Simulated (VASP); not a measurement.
# BN (F-43m) in VASP: single point with LDA

Aim: the single point of BN with LDA.

Program: VASP 6.6.1. These are calculated values, not measurements. Logs are shortened: lines on timing, memory, paths and dates and some standing lists are left out, and cuts for length are marked.

### Step 1. The cell of the first run

Symmetry: F-43m, No. 216, cubic system. Conventional cell: a = 3.580 Å, b = 3.580 Å, c = 3.580 Å, α = 90.00°, β = 90.00°, γ = 90.00°. Within 2.1 Å of B (site symmetry -43m) lie 4 N at 1.55 Å. N (site symmetry -43m) has 4 B at 1.55 Å within 2.1 Å.

### Step 2. Single point, LDA

Contents of INCAR:

```
PREC = Accurate ; ENCUT = 600
EDIFF = 1E-6 ; ISMEAR = 0
SIGMA = 0.1 ; LREAL = F
LASPH = T ; NELM = 120
ALGO = Normal ; ISIF = 2
LWAVE = F ; LCHARG = T
GGA = CA ; LELF = T
LVHAR = T ; NBANDS = 11
GGA_COMPAT = F
```

Contents of KPOINTS:

```
regular mesh
0
Gamma
  10 10 10
```

Contents of POSCAR:

```
BN
1.0
    0.0000000000      1.7899407110      1.7899407110
    1.7899407110      0.0000000000      1.7899407110
    1.7899407110      1.7899407110      0.0000000000
B N
1 1
Direct
    0.0000000000      0.0000000000      0.0000000000
    0.2500000000      0.2500000000      0.2500000000
```

Potentials or basis: VASP PAW LDA potentials, release 64 (B, N).

Command:

```console
> cat potpaw_LDA.64/B/POTCAR potpaw_LDA.64/N/POTCAR > POTCAR
> mpirun -np 1 vasp_std > vasp.out
```

OUTCAR:

```text
PREC = Accurate
   ENCUT = 600
   EDIFF = 1E-6
   ISMEAR = 0
   LREAL = F
   LASPH = T
   NELM = 120
   ISIF = 2
   GGA = CA

 ion  position               nearest neighbor table
   1  0.000  0.000  0.000-   2 1.55   2 1.55   2 1.55   2 1.55
   2  0.250  0.250  0.250-   1 1.55   1 1.55   1 1.55   1 1.55

  LATTYP: Found a face centered cubic cell.
 ALAT       =     3.5798814220

  Lattice vectors:

 A1 = (   0.0000000000,   1.7899407110,   1.7899407110)
 A2 = (   1.7899407110,   0.0000000000,   1.7899407110)
 A3 = (   1.7899407110,   1.7899407110,   0.0000000000)

Analysis of symmetry for initial positions (statically):
=====================================================================
 Subroutine PRICEL returns:
 Original cell was already a primitive cell.

 Routine SETGRP: Setting up the symmetry group for a
 face centered cubic supercell.

 Subroutine GETGRP returns: Found 24 space group operations
 (whereof 24 operations were pure point group operations)
 out of a pool of 48 trial point group operations.

The static configuration has the point symmetry T_d .

Analysis of symmetry for dynamics (positions and initial velocities):
=====================================================================
 Subroutine PRICEL returns:
 Original cell was already a primitive cell.

 Routine SETGRP: Setting up the symmetry group for a
 face centered cubic supercell.

 Subroutine GETGRP returns: Found 24 space group operations
 (whereof 24 operations were pure point group operations)
 out of a pool of 48 trial point group operations.

The dynamic configuration has the point symmetry T_d .

 Subroutine INISYM returns: Found 24 space group operations
 (whereof 24 operations are pure point group operations),
 and found     1 'primitive' translations

----------------------------------------------------------------------------------------

                                     Primitive cell

  volume of cell :      11.4695

  direct lattice vectors                    reciprocal lattice vectors
     0.000000000  1.789940711  1.789940711    -0.279338861  0.279338861  0.279338861
     1.789940711  0.000000000  1.789940711     0.279338861 -0.279338861  0.279338861
     1.789940711  1.789940711  0.000000000     0.279338861  0.279338861 -0.279338861

  length of vectors
     2.531358429  2.531358429  2.531358429     0.483829100  0.483829100  0.483829100

  position of ions in fractional coordinates (direct lattice)
     0.000000000  0.000000000  0.000000000
     0.250000000  0.250000000  0.250000000

  ion indices of the primitive-cell ions
   primitive index   ion index
                 1           1
                 2           2

----------------------------------------------------------------------------------------

 KPOINTS: regular mesh

Automatic generation of k-mesh.
 Grid dimensions read from file:
 generate k-points for:   10   10   10

 Generating k-lattice:

  Cartesian coordinates                     Fractional coordinates (reciprocal lattice)
    -0.027933886  0.027933886  0.027933886     0.100000000  0.000000000  0.000000000
     0.027933886 -0.027933886  0.027933886     0.000000000  0.100000000  0.000000000
     0.027933886  0.027933886 -0.027933886     0.000000000  0.000000000  0.100000000

  Length of vectors
     0.048382910  0.048382910  0.048382910

  Shift w.r.t. Gamma in fractional coordinates (k-lattice)
     0.000000000  0.000000000  0.000000000

 Subroutine IBZKPT returns following result:
 ===========================================

 Found     47 irreducible k-points:

 Following reciprocal coordinates:
            Coordinates               Weight
  0.000000  0.000000  0.000000      1.000000
  0.100000  0.000000  0.000000      8.000000
  0.200000  0.000000  0.000000      8.000000
  0.300000  0.000000  0.000000      8.000000
  0.400000  0.000000  0.000000      8.000000
  0.500000  0.000000  0.000000      4.000000
[... 16 lines left out ...]
  0.300000  0.300000  0.000000      6.000000
  0.400000  0.300000  0.000000     24.000000
 [... further k-points ...]
   k-points           NKPTS =     47   k-points in BZ     NKDIM =     47   number of bands    NBANDS=     11
   number of dos      NEDOS =    301   number of ions     NIONS =      2
   total plane-waves  NPLWV =   8000
   dimension x,y,z NGX =    20 NGY =   20 NGZ =   20
   dimension x,y,z NGXF=    40 NGYF=   40 NGZF=   40
   ions per type =               1   1
   NGX,Y,Z   is equivalent  to a cutoff of  13.13, 13.13, 13.13 a.u.
   NGXF,Y,Z  is equivalent  to a cutoff of  26.27, 26.27, 26.27 a.u.
 SYSTEM =  unknown system
   PREC   = accura    normal or accurate (medium, high low for compatibility)
   ISTART =      0    job   : 0-new  1-cont  2-samecut
   ICHARG =      2    charge: 1-file 2-atom 10-const
   ISPIN  =      1    spin polarized calculation?
   LNONCOLLINEAR =      F non collinear calculations
   LSORBIT =      F    spin-orbit coupling
   LASPH  =      T    aspherical Exc in radial PAW
   ENCUT  =  600.0 eV  44.10 Ry    6.64 a.u.   5.06  5.06  5.06*2*pi/ulx,y,z
   NELM   =    120;   NELMIN=  2; NELMDL= -5     # of ELM steps
   EDIFF  = 0.1E-05   stopping-criterion for ELM
   LREAL  =      F    real-space projection
   EDIFFG = 0.1E-04   stopping-criterion for IOM
   NSW    =      0    number of steps for IOM
   IBRION =     -1    ionic relax: 0-MD 1-quasi-New 2-CG
   NFREE  =      0    steps in history (QN), initial steepest desc. (CG)
   ISIF   =      2    stress and relaxation
   ISYM   =      2    0-nonsym 1-usesym 2-fastsym
   POTIM  = 0.5000    time-step for ionic-motion
   TEBEG  =    0.0;   TEEND  =   0.0 temperature during run
   PSTRESS=    0.0 pullay stress
   NELECT =       8.0000    total number of electrons
   NUPDOWN=      -1.0000    fix difference up-down
   EMIN   =  10.00;   EMAX   =-10.00  energy-range for DOS
   EFERMI =   0.00;   METHOD = LEGACY
   ISMEAR =     0;   SIGMA  =   0.10  broadening in eV -4-tet -1-fermi 0-gaus
   EFERMI_NEDOS =   21; number of points for ismear=-14 and -15
   IALGO  =     38    algorithm
   IMIX   =      4    mixing-type and parameters
     AMIX     =   0.40;   BMIX     =  1.00
     AMIX_MAG =   1.60;   BMIX_MAG =  1.00
  volume/ion in A,a.u.               =       5.73        38.70
  Fermi-wavevector in a.u.,A,eV,Ry     =   1.451854  2.743606 28.679436  2.107879
  Thomas-Fermi vector in A             =   2.569303
   LORBIT       =      0    0 simple, 1 ext, 2 COOP (PROOUT), +10 PAW based schemes
   GGA     = CA    functional components
   LHFCALC =     F    Hartree Fock is set to
   AEXX    =    0.0000 exact exchange contribution
   IVDW    =     0    specifies the selected vdW correction
   LEPSILON=     F    determine dielectric tensor
   LRPA    =     F    only Hartree local field effects (RPA)
 non-spin polarized calculation
 Gauss-broadening in eV      SIGMA  =   0.10
  energy-cutoff  :      600.00
  volume of cell :       11.47
 maximum number of plane-waves:       392
   NGX = 11   NGY = 11   NGZ = 11

 number of electron       7.9999999 magnetization

 Free energy of the ion-electron system (eV)
  ---------------------------------------------------
  ext. energy  EPLUGINS =         0.00000000
  ---------------------------------------------------
  free energy    TOTEN  =       -19.41626281 eV

  energy without entropy =      -19.41626281  energy(sigma->0) =      -19.41626281

 E-fermi :   8.1595     XC(G=0): -13.2462

 val. band max:        7.7587443628   @ k =   0.0000   0.0000   0.0000
 cond. band min:      12.1368364764   @ k =   0.5000   0.5000   0.0000
 fundamental gap:      4.3780921136
 Fermi energy:         8.1594595116

 k-point     1 :       0.0000    0.0000    0.0000
  band No.  band energies     occupation
      1     -12.6457      2.00000
      2       7.7587      2.00000
      3       7.7587      2.00000
      4       7.7587      2.00000
      5      16.5806      0.00000
      6      16.5806      0.00000
      7      16.5806      0.00000
      8      18.6785      0.00000
      9      32.8057      0.00000
     10      35.9090      0.00000
     11      35.9090      0.00000

 k-point     2 :       0.1000    0.0000    0.0000
  band No.  band energies     occupation
      1     -12.3962      2.00000
      2       6.4730      2.00000
      3       7.4945      2.00000
      4       7.4945      2.00000
      5      16.9381      0.00000
      6      16.9777      0.00000
      7      16.9777      0.00000
      8      19.4002      0.00000
      9      32.3517      0.00000
     10      33.1155      0.00000
     11      33.1155      0.00000

 k-point     3 :       0.2000    0.0000    0.0000
  band No.  band energies     occupation
      1     -11.6599      2.00000
      2       3.7122      2.00000
      3       6.9029      2.00000
      4       6.9029      2.00000
      5      17.4547      0.00000
      6      17.7934      0.00000
      7      17.7934      0.00000
      8      20.9304      0.00000
      9      31.5158      0.00000
     10      31.6046      0.00000
     11      31.6046      0.00000

 k-point     4 :       0.3000    0.0000    0.0000
  band No.  band energies     occupation
      1     -10.4897      2.00000
      2       0.6886      2.00000
      3       6.3070      2.00000
      4       6.3070      2.00000
      5      17.9147      0.00000
      6      18.3630      0.00000
      7      18.3630      0.00000
      8      22.1817      0.00000
      9      31.0697      0.00000
     10      31.8699      0.00000
     11      31.8699      0.00000
[... 239 lines left out ...]
 k-point    22 :      -0.2000    0.2000    0.0000
  band No.  band energies     occupation
      1     -10.1031      2.00000
      2       1.5066      2.00000
      3       3.3678      2.00000
      4       6.4185      2.00000
      5      18.4303      0.00000
      6      18.7855      0.00000
      7      19.4081      0.00000
      8      21.8324      0.00000
      9      29.1593      0.00000
     10      30.1144      0.00000
     11      34.9275      0.00000

 k-point    23 :       0.3000    0.3000    0.0000
  band No.  band energies     occupation
      1      -9.7888      2.00000
      2       2.5483      2.00000
      3       3.9632      2.00000
      4       3.9632      2.00000
      5      13.8854      0.00000
      6      18.6599      0.00000
      7      22.6470      0.00000
      8      22.6470      0.00000
      9      26.7499      0.00000
     10      35.4807      0.00000
     11      40.0911      0.00000

 k-point    24 :       0.4000    0.3000    0.0000
  band No.  band energies     occupation
      1      -8.7389      2.00000
      2       0.9293      2.00000
      3       3.1037      2.00000
      4       3.5424      2.00000
      5      13.8328      0.00000
      6      18.4848      0.00000
      7      23.4654      0.00000
      8      23.5075      0.00000
      9      27.6732      0.00000
     10      35.1723      0.00000
     11      39.9061      0.00000

 [... further k-points ...]

------------------------ aborting loop because EDIFF is reached ----------------------------------------

  FORCE on cell =-STRESS in cart. coord.  units (eV):
  Direction    XX          YY          ZZ          XY          YZ          ZX
  --------------------------------------------------------------------------------------
  -------------------------------------------------------------------------------------
  Total        0.0706944      0.0706944      0.0706944      0.0000000     -0.0000000      0.0000000
  in kB        9.8752889      9.8752889      9.8752889      0.0000000     -0.0000000      0.0000000
  external PRESSURE =       9.8752889 kB  Pullay stress =       0.0000000 kB

 VOLUME and BASIS-vectors are now :
 -----------------------------------------------------------------------------
  energy-cutoff  :      600.00
  volume of cell :       11.47
      direct lattice vectors                 reciprocal lattice vectors
     0.000000000  1.789940711  1.789940711    -0.279338861  0.279338861  0.279338861
     1.789940711  0.000000000  1.789940711     0.279338861 -0.279338861  0.279338861
     1.789940711  1.789940711  0.000000000     0.279338861  0.279338861 -0.279338861

 POSITION                                       TOTAL-FORCE (eV/Angst)
 -----------------------------------------------------------------------------------
      0.00000      0.00000      0.00000        -0.000000     -0.000000      0.000000
      0.89497      0.89497      0.89497         0.000000      0.000000     -0.000000
 -----------------------------------------------------------------------------------
    total drift:                               -0.000000     -0.000000     -0.000000

  FREE ENERGIE OF THE ION-ELECTRON SYSTEM (eV)
  ---------------------------------------------------
  free  energy   TOTEN  =       -19.4162628081 eV

  energy  without entropy=      -19.4162628081  energy(sigma->0) =      -19.41626281
```

Wall time 5.6 s (1 thread of Intel Xeon (Emerald Rapids), shared host); peak memory 0.12 GiB.

What came out:

```yaml
Free_energy: -19.4163 eV
Pressure: 1.0 GPa
Band_gap_on_the_k_mesh: 4.38 eV (least direct gap 8.82 eV)
```

Levels at points of the mesh, in eV from the valence-band top:
| k point | band 2 | band 3 | band 4 | band 5 | band 6 | band 7 |
| --- | --- | --- | --- | --- | --- | --- |
| (0.00, 0.00, 0.00) | 0.00 | 0.00 | 0.00 | 8.82 | 8.82 | 8.82 |
| (0.50, 0.00, 0.00) | -10.98 | -2.00 | -2.00 | 10.60 | 10.73 | 10.73 |
| (0.50, 0.50, 0.00) | -9.08 | -5.07 | -5.07 | 4.38 | 9.31 | 18.15 |
